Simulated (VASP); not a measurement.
# GaSb (zincblende type) (F-43m) in VASP: single point with PBEsol

Aim: the single point of GaSb (zincblende type) with PBEsol.

Everything below comes from runs of VASP 6.6.1. Logs are shortened: lines on timing, memory, paths and dates and some standing lists are left out, and cuts for length are marked.

### Step 1. The cell of the first run

The structure is cubic, space group F-43m (No. 216). The conventional cell has a = 5.267 Å, b = 5.267 Å, c = 5.267 Å, α = 90.00°, β = 90.00°, γ = 90.00°. Within 3.0 Å of Ga (site symmetry -43m) lie 4 Sb at 2.28 Å. Sb (site symmetry -43m) has 4 Ga at 2.28 Å within 3.0 Å.

### Step 2. Single point, PBEsol (18.26 Å³/atom)

INCAR

```
ALGO = Normal ; EDIFF = 1E-6
ENCUT = 500 ; GGA = PS
GGA_COMPAT = False ; ISIF = 2
ISMEAR = -1 ; LASPH = True
LCHARG = False ; LREAL = False
LWAVE = False ; NBANDS = 16
NELM = 120 ; PREC = Accurate
SIGMA = 0.05
```

KPOINTS

```
k-points
0
Gamma
  11 11 11
```

POSCAR

```
GaSb
1.0
    0.0000000000      2.6332763123      2.6332763123
    2.6332763123      0.0000000000      2.6332763123
    2.6332763123      2.6332763123      0.0000000000
Ga Sb
1 1
Direct
    0.0000000000      0.0000000000      0.0000000000
    0.2500000000      0.2500000000      0.2500000000
```

Potentials or basis: VASP PAW PBE potentials, release 64 (Ga_d, Sb).

Command:

```sh
cat potpaw_PBE.64/Ga_d/POTCAR potpaw_PBE.64/Sb/POTCAR > POTCAR
mpirun -np 1 vasp_std > vasp.out
```

OUTCAR:

```text
EDIFF = 1E-6
   ENCUT = 500
   GGA = PS
   ISIF = 2
   ISMEAR = -1
   LASPH = True
   LREAL = False
   NELM = 120
   PREC = Accurate

 ion  position               nearest neighbor table
   1  0.000  0.000  0.000-   2 2.28   2 2.28   2 2.28   2 2.28
   2  0.250  0.250  0.250-   1 2.28   1 2.28   1 2.28   1 2.28

  LATTYP: Found a face centered cubic cell.
 ALAT       =     5.2665526246

  Lattice vectors:

 A1 = (   0.0000000000,   2.6332763123,   2.6332763123)
 A2 = (   2.6332763123,   0.0000000000,   2.6332763123)
 A3 = (   2.6332763123,   2.6332763123,   0.0000000000)

Analysis of symmetry for initial positions (statically):
=====================================================================
 Subroutine PRICEL returns:
 Original cell was already a primitive cell.

 Routine SETGRP: Setting up the symmetry group for a
 face centered cubic supercell.

 Subroutine GETGRP returns: Found 24 space group operations
 (whereof 24 operations were pure point group operations)
 out of a pool of 48 trial point group operations.

The static configuration has the point symmetry T_d .

Analysis of symmetry for dynamics (positions and initial velocities):
=====================================================================
 Subroutine PRICEL returns:
 Original cell was already a primitive cell.

 Routine SETGRP: Setting up the symmetry group for a
 face centered cubic supercell.

 Subroutine GETGRP returns: Found 24 space group operations
 (whereof 24 operations were pure point group operations)
 out of a pool of 48 trial point group operations.

The dynamic configuration has the point symmetry T_d .

 Subroutine INISYM returns: Found 24 space group operations
 (whereof 24 operations are pure point group operations),
 and found     1 'primitive' translations

----------------------------------------------------------------------------------------

                                     Primitive cell

  volume of cell :      36.5190

  direct lattice vectors                    reciprocal lattice vectors
     0.000000000  2.633276312  2.633276312    -0.189877529  0.189877529  0.189877529
     2.633276312  0.000000000  2.633276312     0.189877529 -0.189877529  0.189877529
     2.633276312  2.633276312  0.000000000     0.189877529  0.189877529 -0.189877529

  length of vectors
     3.724015074  3.724015074  3.724015074     0.328877528  0.328877528  0.328877528

  position of ions in fractional coordinates (direct lattice)
     0.000000000  0.000000000  0.000000000
     0.250000000  0.250000000  0.250000000

  ion indices of the primitive-cell ions
   primitive index   ion index
                 1           1
                 2           2

----------------------------------------------------------------------------------------

 KPOINTS: k-points

Automatic generation of k-mesh.
 Grid dimensions read from file:
 generate k-points for:   11   11   11

 Generating k-lattice:

  Cartesian coordinates                     Fractional coordinates (reciprocal lattice)
    -0.017261594  0.017261594  0.017261594     0.090909091  0.000000000  0.000000000
     0.017261594 -0.017261594  0.017261594     0.000000000  0.090909091  0.000000000
     0.017261594  0.017261594 -0.017261594     0.000000000  0.000000000  0.090909091

  Length of vectors
     0.029897957  0.029897957  0.029897957

  Shift w.r.t. Gamma in fractional coordinates (k-lattice)
     0.000000000  0.000000000  0.000000000

 Subroutine IBZKPT returns following result:
 ===========================================

 Found     56 irreducible k-points:

 Following reciprocal coordinates:
            Coordinates               Weight
  0.000000  0.000000  0.000000      1.000000
  0.090909  0.000000  0.000000      8.000000
  0.181818  0.000000  0.000000      8.000000
  0.272727  0.000000  0.000000      8.000000
  0.363636  0.000000  0.000000      8.000000
  0.454545  0.000000  0.000000      8.000000
[... 16 lines left out ...]
 -0.272727  0.181818  0.000000     24.000000
 -0.181818  0.181818  0.000000     12.000000
 [... further k-points ...]
   k-points           NKPTS =     56   k-points in BZ     NKDIM =     56   number of bands    NBANDS=     16
   number of dos      NEDOS =    301   number of ions     NIONS =      2
   total plane-waves  NPLWV =  21952
   dimension x,y,z NGX =    28 NGY =   28 NGZ =   28
   dimension x,y,z NGXF=    56 NGYF=   56 NGZF=   56
   ions per type =               1   1
   NGX,Y,Z   is equivalent  to a cutoff of  12.50, 12.50, 12.50 a.u.
   NGXF,Y,Z  is equivalent  to a cutoff of  25.00, 25.00, 25.00 a.u.
 SYSTEM =  unknown system
   PREC   = accura    normal or accurate (medium, high low for compatibility)
   ISTART =      0    job   : 0-new  1-cont  2-samecut
   ICHARG =      2    charge: 1-file 2-atom 10-const
   ISPIN  =      1    spin polarized calculation?
   LNONCOLLINEAR =      F non collinear calculations
   LSORBIT =      F    spin-orbit coupling
   LASPH  =      T    aspherical Exc in radial PAW
   ENCUT  =  500.0 eV  36.75 Ry    6.06 a.u.   6.79  6.79  6.79*2*pi/ulx,y,z
   NELM   =    120;   NELMIN=  2; NELMDL= -5     # of ELM steps
   EDIFF  = 0.1E-05   stopping-criterion for ELM
   LREAL  =      F    real-space projection
   EDIFFG = 0.1E-04   stopping-criterion for IOM
   NSW    =      0    number of steps for IOM
   IBRION =     -1    ionic relax: 0-MD 1-quasi-New 2-CG
   NFREE  =      0    steps in history (QN), initial steepest desc. (CG)
   ISIF   =      2    stress and relaxation
   ISYM   =      2    0-nonsym 1-usesym 2-fastsym
   POTIM  = 0.5000    time-step for ionic-motion
   TEBEG  =    0.0;   TEEND  =   0.0 temperature during run
   PSTRESS=    0.0 pullay stress
   NELECT =      18.0000    total number of electrons
   NUPDOWN=      -1.0000    fix difference up-down
   EMIN   =  10.00;   EMAX   =-10.00  energy-range for DOS
   EFERMI =   0.00;   METHOD = LEGACY
   ISMEAR =    -1;   SIGMA  =   0.05  broadening in eV -4-tet -1-fermi 0-gaus
   EFERMI_NEDOS =   21; number of points for ismear=-14 and -15
   IALGO  =     38    algorithm
   IMIX   =      4    mixing-type and parameters
     AMIX     =   0.40;   BMIX     =  1.00
     AMIX_MAG =   1.60;   BMIX_MAG =  1.00
  volume/ion in A,a.u.               =      18.26       123.22
  Fermi-wavevector in a.u.,A,eV,Ry     =   1.293181  2.443757 22.753247  1.672316
  Thomas-Fermi vector in A             =   2.424842
   LORBIT       =      0    0 simple, 1 ext, 2 COOP (PROOUT), +10 PAW based schemes
   GGA     = PS    functional components
   LHFCALC =     F    Hartree Fock is set to
   AEXX    =    0.0000 exact exchange contribution
   IVDW    =     0    specifies the selected vdW correction
   LEPSILON=     F    determine dielectric tensor
   LRPA    =     F    only Hartree local field effects (RPA)
 non-spin polarized calculation
  energy-cutoff  :      500.00
  volume of cell :       36.52
 maximum number of plane-waves:       950
   NGX = 13   NGY = 13   NGZ = 13

 number of electron      17.9999999 magnetization

 Free energy of the ion-electron system (eV)
  ---------------------------------------------------
  ext. energy  EPLUGINS =         0.00000000
  ---------------------------------------------------
  free energy    TOTEN  =        -5.37665792 eV

  energy without entropy =       -5.37502693  energy(sigma->0) =       -5.37584243

 E-fermi :  10.5035     XC(G=0): -11.3764

 val. band max:       10.4749805942   @ k =   0.4545   0.4545   0.0000
 cond. band min:      10.5121216123   @ k =   0.3636   0.3636   0.0000
 fundamental gap:      0.0371410180
 Fermi energy:        10.5035240974

 k-point     1 :       0.0000    0.0000    0.0000
  band No.  band energies     occupation
      1      -6.0992      2.00000
      2      -6.0992      2.00000
      3      -6.0992      2.00000
      4      -5.9278      2.00000
      5      -5.9278      2.00000
      6      -5.0085      2.00000
[... 8 lines left out ...]
     15      20.0172      0.00000
     16      20.0173      0.00000

 k-point     2 :       0.0909    0.0000    0.0000
  band No.  band energies     occupation
      1      -6.1190      2.00000
      2      -6.0950      2.00000
      3      -6.0950      2.00000
      4      -5.9289      2.00000
      5      -5.9289      2.00000
      6      -4.8590      2.00000
[... 8 lines left out ...]
     15      18.8342      0.00000
     16      18.8342      0.00000

 k-point     3 :       0.1818    0.0000    0.0000
  band No.  band energies     occupation
      1      -6.1616      2.00000
      2      -6.0841      2.00000
      3      -6.0841      2.00000
      4      -5.9312      2.00000
      5      -5.9312      2.00000
      6      -4.4286      2.00000
[... 8 lines left out ...]
     15      18.2121      0.00000
     16      18.2121      0.00000

 k-point     4 :       0.2727    0.0000    0.0000
  band No.  band energies     occupation
      1      -6.2051      2.00000
      2      -6.0714      2.00000
      3      -6.0714      2.00000
      4      -5.9326      2.00000
      5      -5.9326      2.00000
      6      -3.7479      2.00000
[... 8 lines left out ...]
     15      18.5697      0.00000
     16      18.7844      0.00000

 k-point     5 :       0.3636    0.0000    0.0000
  band No.  band energies     occupation
      1      -6.2387      2.00000
      2      -6.0616      2.00000
      3      -6.0616      2.00000
      4      -5.9319      2.00000
      5      -5.9319      2.00000
      6      -2.8707      2.00000
[... 8 lines left out ...]
     15      19.7989      0.00000
     16      20.5403      0.00000

 k-point     6 :       0.4545    0.0000    0.0000
  band No.  band energies     occupation
      1      -6.2570      2.00000
      2      -6.0570      2.00000
      3      -6.0570      2.00000
      4      -5.9303      2.00000
      5      -5.9303      2.00000
      6      -2.0217      2.00000
[... 8 lines left out ...]
     15      21.4010      0.00000
     16      22.2399      0.00000

 k-point     7 :       0.0909    0.0909    0.0000
  band No.  band energies     occupation
      1      -6.1282      2.00000
      2      -6.0912      2.00000
      3      -6.0912      2.00000
      4      -5.9321      2.00000
      5      -5.9275      2.00000
      6      -4.8102      2.00000
[... 8 lines left out ...]
     15      17.8890      0.00000
     16      20.2330      0.00000

 k-point     8 :       0.1818    0.0909    0.0000
  band No.  band energies     occupation
      1      -6.1607      2.00000
      2      -6.0826      2.00000
      3      -6.0804      2.00000
      4      -5.9373      2.00000
      5      -5.9279      2.00000
      6      -4.4755      2.00000
[... 8 lines left out ...]
     15      18.6074      0.00000
     16      19.3850      0.00000

 k-point     9 :       0.2727    0.0909    0.0000
  band No.  band energies     occupation
      1      -6.1990      2.00000
      2      -6.0721      2.00000
      3      -6.0671      2.00000
      4      -5.9410      2.00000
      5      -5.9288      2.00000
      6      -3.8797      2.00000
[... 8 lines left out ...]
     15      19.3407      0.00000
     16      19.4143      0.00000
[... 172 lines left out ...]
 k-point    19 :       0.3636    0.1818    0.0000
  band No.  band energies     occupation
      1      -6.2367      2.00000
      2      -6.0508      2.00000
      3      -6.0427      2.00000
      4      -5.9577      2.00000
      5      -5.9268      2.00000
      6      -3.0028      2.00000
[... 8 lines left out ...]
     15      21.2155      0.00000
     16      21.8090      0.00000

 k-point    20 :       0.4545    0.1818    0.0000
  band No.  band energies     occupation
      1      -6.2544      2.00000
      2      -6.0484      2.00000
      3      -6.0365      2.00000
      4      -5.9528      2.00000
      5      -5.9281      2.00000
      6      -2.1077      2.00000
[... 8 lines left out ...]
     15      22.4369      0.00000
     16      23.0279      0.00000

 k-point    21 :      -0.4545    0.1818    0.0000
  band No.  band energies     occupation
      1      -6.2608      2.00000
      2      -6.0482      2.00000
      3      -6.0365      2.00000
      4      -5.9455      2.00000
      5      -5.9318      2.00000
      6      -1.4431      2.00000
[... 8 lines left out ...]
     15      21.0684      0.00000
     16      21.6985      0.00000

 k-point    22 :      -0.3636    0.1818    0.0000
  band No.  band energies     occupation
      1      -6.2547      2.00000
      2      -6.0494      2.00000
      3      -6.0420      2.00000
      4      -5.9398      2.00000
      5      -5.9370      2.00000
      6      -1.8341      2.00000
[... 8 lines left out ...]
     15      19.8303      0.00000
     16      21.0437      0.00000

 k-point    23 :      -0.2727    0.1818    0.0000
  band No.  band energies     occupation
      1      -6.2374      2.00000
      2      -6.0530      2.00000
      3      -6.0528      2.00000
      4      -5.9404      2.00000
      5      -5.9366      2.00000
      6      -2.7247      2.00000
[... 8 lines left out ...]
     15      20.2990      0.00000
     16      22.7415      0.00000

 k-point    24 :      -0.1818    0.1818    0.0000
  band No.  band energies     occupation
      1      -6.2124      2.00000
      2      -6.0668      2.00000
      3      -6.0606      2.00000
      4      -5.9397      2.00000
      5      -5.9340      2.00000
      6      -3.5252      2.00000
[... 8 lines left out ...]
     15      20.3278      0.00000
     16      21.9309      0.00000

 [... further k-points ...]
[... 5 lines left out ...]
  --------------------------------------------------------------------------------------
  -------------------------------------------------------------------------------------
  Total       14.8177236     14.8177236     14.8177236      0.0000000      0.0000000      0.0000000
  in kB      650.0889416    650.0889416    650.0889416      0.0000000      0.0000000      0.0000000
  external PRESSURE =     650.0889416 kB  Pullay stress =       0.0000000 kB

 VOLUME and BASIS-vectors are now :
 -----------------------------------------------------------------------------
  energy-cutoff  :      500.00
  volume of cell :       36.52
      direct lattice vectors                 reciprocal lattice vectors
     0.000000000  2.633276312  2.633276312    -0.189877529  0.189877529  0.189877529
     2.633276312  0.000000000  2.633276312     0.189877529 -0.189877529  0.189877529
     2.633276312  2.633276312  0.000000000     0.189877529  0.189877529 -0.189877529

 POSITION                                       TOTAL-FORCE (eV/Angst)
 -----------------------------------------------------------------------------------
      0.00000      0.00000      0.00000        -0.000000      0.000000     -0.000000
      1.31664      1.31664      1.31664         0.000000     -0.000000      0.000000
 -----------------------------------------------------------------------------------
    total drift:                                0.000002      0.000002      0.000002

  FREE ENERGIE OF THE ION-ELECTRON SYSTEM (eV)
  ---------------------------------------------------
  free  energy   TOTEN  =        -5.3766579197 eV

  energy  without entropy=       -5.3750269323  energy(sigma->0) =       -5.37584243
```

Wall time 46 s (1 thread of Intel Xeon 8481C, shared host); peak memory 0.18 GiB.

What came out:

```
Free energy            : -5.3767 eV
Pressure               : 65.0 GPa
Band gap on the k mesh : zero (bands 9 and 10 overlap by 0.24 eV)
```

Caveat: the cell stands under pressure; semilocal functionals underestimate gaps, and a narrow one can read as zero; the PAW data sets were made with another functional, which shifts forces and pressure a little; spin-orbit coupling is left out, which moves the levels of the heavy elements.

The gap in the log of VASP goes by the Fermi energy; the results here count the filled bands.